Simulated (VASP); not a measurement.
# Ni: single point with PBEsol

The system is Ni.

```
Ni
1.0
    -2.82044    2.82081    1.16472
     2.82081   -2.82044    1.16472
     1.46881    1.46881   -1.16404
Ni
2
Cartesian
  4.2895 -1.3515 0.0007
  -0.6756 2.1448 0.5827
```

| Property | Result |
| --- | --- |
| Program | VASP 6.6.1 |
| Task | single point |
| Functional | PBEsol |
| Potentials or basis | VASP PAW PBE potentials, release 64 (Ni) |
| Cutoff | 520 eV |
| k mesh | 17 × 17 × 16 |
| Occupations | fermi-dirac, width 0.1 eV |
| Spin | no spin polarisation |

```
Pressure               : 22.7 GPa
Largest force          : 0.003 eV/Å
Band gap on the k mesh : zero (bands 10 and 11 overlap by 0.88 eV)
```

Forces in eV/Å, atoms in the order of the input:
```
Ni   0.002 -0.002  0.000
Ni  -0.002  0.002  0.000
```

Stress tensor (GPa, compression positive):
```
22.93  0.44 -0.03
 0.44 22.93 -0.03
-0.03 -0.03 22.22
```

Levels at points of the mesh, in eV from the Fermi level:
| k point | band 7 | band 8 | band 9 | band 10 | band 11 | band 12 | band 13 | band 14 |
| --- | --- | --- | --- | --- | --- | --- | --- | --- |
| (0.00, 0.00, 0.00) | -1.77 | -1.56 | -0.79 | -0.65 | -0.62 | -0.01 | 6.46 | 23.51 |
| (0.00, 0.00, 0.50) | -0.64 | -0.64 | 0.08 | 0.08 | 2.63 | 2.63 | 11.68 | 11.68 |

Wall time 7.5 min on 1 thread of AMD EPYC 7R13 Processor (Zen 3), on a shared host, peak memory 0.4 GiB.

Caveat: the cell stands under pressure; the PAW data sets were made with another functional, which shifts forces and pressure a little; the run has no spin polarisation. Spin polarisation is off, so any magnetic state and its effect on volume and gap are missing.
